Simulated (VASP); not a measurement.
Input of a VASP 6.6.1 run:

POSCAR

```
La2AlCo2C
1.0
   -2.0610330000      3.1662730000      4.5207430000
    4.1143710000      0.0410160000     -0.0311360000
    2.1209880000      2.9345540000     -4.3372570000
La Co Al C
2 2 1 1
Direct
    0.1994300000      0.6785980000      0.8141210000
    0.8039420000      0.3067210000      0.1768660000
    0.2754460000      0.0103040000      0.2690750000
    0.7183050000      0.0182340000      0.7102830000
    0.5029020000      0.5088790000      0.5019980000
    0.0015240000      0.0117820000      0.0085700000
```

INCAR.step1

```
SYSTEM = La2AlCo2C
  PREC = Accurate
  ENCUT = 660
  ISMEAR = -1
  SIGMA = 0.1
  LREAL = .FALSE.
  LASPH = .TRUE.
  NELM = 200
  LMAXMIX = 6
  LDAU = .TRUE.
  LDAUTYPE = 2
  LDAUL = 3 -1 -1 -1
  LDAUU = 6.73 0 0 0
  LDAUJ = 0 0 0 0
  NBANDS = 32
  GGA = PE
  ALGO = Normal
  EDIFF = 1E-5
  LWAVE = .TRUE.
  LCHARG = .FALSE.
  GGA_COMPAT = .FALSE.
```

The input INCAR.step2:

```
SYSTEM = La2AlCo2C
  PREC = Accurate
  ENCUT = 660
  EDIFF = 1E-6
  ISMEAR = -1
  SIGMA = 0.1
  LREAL = .FALSE.
  LASPH = .TRUE.
  NELM = 200
  ALGO = Normal
  ISIF = 2
  LWAVE = .FALSE.
  LCHARG = .FALSE.
  LMAXMIX = 6
  LDAU = .TRUE.
  LDAUTYPE = 2
  LDAUL = 3 -1 -1 -1
  LDAUU = 6.73 0 0 0
  LDAUJ = 0 0 0 0
  LDAUPRINT = 1
  METAGGA = R2SCAN
  LMIXTAU = .TRUE.
  NBANDS = 32
  ISTART = 1
  GGA_COMPAT = .FALSE.
```

File KPOINTS:

```
Automatic mesh
0
Gamma
  4 5 4
  0 0 0.5
```

Potentials or basis: VASP PAW PBE potentials, release 64 (La, Co, Al, C).

Command:

```sh
$ cat potpaw_PBE.64/La/POTCAR potpaw_PBE.64/Co/POTCAR potpaw_PBE.64/Al/POTCAR potpaw_PBE.64/C/POTCAR > POTCAR
$ cp INCAR.step1 INCAR
$ mpirun -np 1 vasp_std > vasp.out
$ cp INCAR.step2 INCAR
$ mpirun -np 1 vasp_std > vasp.out
```

Question: Estimate the largest force.

Answer: 3.660 eV/Å.

Question: Predict the pressure.

Answer: 7.6 GPa.

Question: What does it give for the band gap on the k mesh?

Answer: Zero (an odd number of electrons rules out a gap without spin polarisation).

Eigenvalues of the final occupation matrices:
```tsv
site	spin	trace	eigenvalues
site 1 f	1	0.03	0.00 0.00 0.00 0.00 0.01 0.01 0.01
site 1 f	2	0.03	0.00 0.00 0.00 0.00 0.01 0.01 0.01
site 2 f	1	0.03	0.00 0.00 0.00 0.00 0.01 0.01 0.01
site 2 f	2	0.03	0.00 0.00 0.00 0.00 0.01 0.01 0.01
```

Caveat: the cell stands under pressure; the PAW data sets were made with another functional, which shifts forces and pressure a little; spin-orbit coupling is left out, which moves the levels of the heavy elements; the run has no spin polarisation; U without spin polarisation on a metal has little footing; the U is typed as a test and isn't derived for this compound. Spin polarisation is off, so any magnetic state and its effect on volume and gap are missing.

Run time: the r2SCAN+U single point behind this (6 atoms in its input) took 85 min of wall time on one MPI rank of Intel Xeon 8259CL. The host was shared, so the time is rough.
